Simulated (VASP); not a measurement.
A run of VASP 6.6.1 is set up as follows.

INCAR

```
SYSTEM = CrSeS
ALGO = Normal
DIPOL = 0.5 0.5 0.297
EDIFF = 1E-6
ENCUT = 400
GGA = PE
GGA_COMPAT = .FALSE.
IDIPOL = 3
ISIF = 2
ISMEAR = -1
LASPH = .TRUE.
LCHARG = .TRUE.
LDIPOL = .TRUE.
LELF = .TRUE.
LREAL = .FALSE.
LVACPOTAV = .TRUE.
LVHAR = .TRUE.
LWAVE = .FALSE.
NBANDS = 19
NELM = 120
NELMDL = -8
PREC = Accurate
SIGMA = 0.02
```

File KPOINTS:

```
k-points
0
G
  12 12 1
  0 0 0
```

The input POSCAR:

```
CrSeS
1.0
    3.1263625349      0.0000000000      0.0000000000
   -1.5631812675      2.7075093767      0.0000000000
    0.0000000000      0.0000000000     30.2576682784
Cr S Se
1 1 1
Direct
    0.3333333333      0.6666666667      0.2994968660
    0.6666666667      0.3333333333      0.3466627345
    0.6666666667      0.3333333333      0.2461761787
```

Potentials or basis: VASP PAW PBE potentials, release 64 (Cr_pv, S, Se).

Run with:

```bash
$ cat potpaw_PBE.64/Cr_pv/POTCAR potpaw_PBE.64/S/POTCAR potpaw_PBE.64/Se/POTCAR > POTCAR
$ mpirun -np 1 vasp_std > vasp.out
```

**Question.** What does it give for the largest force?

**Answer.** 0.033 eV/Å.

**Question.** What does it give for the band gap on the k mesh?

**Answer.** 0.83 eV (least direct gap 0.85 eV).

Forces in eV/Å, atoms in the order of the input:
```
Cr   0.000  0.000  0.033
S    0.000  0.000 -0.017
Se   0.000  0.000 -0.016
```

Spin polarisation is off, so any magnetic state and its effect on volume and gap are missing.

The PBE single point behind this (3 atoms in its input) took 61 s of wall time on one MPI rank of Intel Xeon 6975P-C (Granite Rapids). The host was shared, so the time is rough.
